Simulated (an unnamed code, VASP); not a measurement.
**Two plane-wave programs on ZrH**

```
Zr H
1.0
     3.19028    0.00000    0.00000
     0.00000    3.19028    0.00000
     0.04991    0.00000    4.99051
Zr H
2 2
Direct
  0.00000 0.50000 0.00000
  0.50000 0.00000 0.50000
  0.99687 0.00000 0.75002
  0.00313 0.00000 0.24998
```

Change from the starting cell: shear of c along a, cell held, atoms relaxed: +1.0 %.

Alike in both runs: functional PBEsol; k mesh 16 × 16 × 10; occupations gaussian, width 0.1 eV; no spin polarisation.

The unnamed code relaxed the structure, and its values are those at the end. VASP's run is a single point on that final structure, the one shown.

```csv
,VASP,unnamed code
version,VASP 6.6.1,unnamed code
potentials or method,"VASP PAW PBE potentials, release 64 (Zr_sv, H), cutoff 520 eV","scalar-relativistic, plane waves, PAW"
valence electrons in the cell,26,26
```

|  | VASP | unnamed code | unnamed code less VASP |
| --- | --- | --- | --- |
| gap on the k mesh at the Fermi level (eV) | none | none | - |
| pressure (GPa) | 0.1 | 0.1 | -0.06 |

VASP's potentials were made for PBE, not for PBEsol. A gap of «none» marks a metal or a gap that the smearing closes. The unnamed code's warnings: stress scf threshold loose.

How long it took:

|  | unnamed code | VASP |
| --- | --- | --- |
| wall time | 104 s | not given |
| run on | 1 thread | 1 core |
| processor | Arm Neoverse V1 | Intel Xeon 8259CL |
| launch command | `dft run input.yaml --threads 1 --pin off --max-ram 2560MiB --backend cpu --events-out ev --progress --plain --runs-dir out` | `mpirun -np 1 vasp_std > vasp.out` |

Each time is that of a single run on a host shared with other jobs, which can slow it. The unnamed code's time covers its whole relaxation, of 3 steps. The unnamed code was a development build.
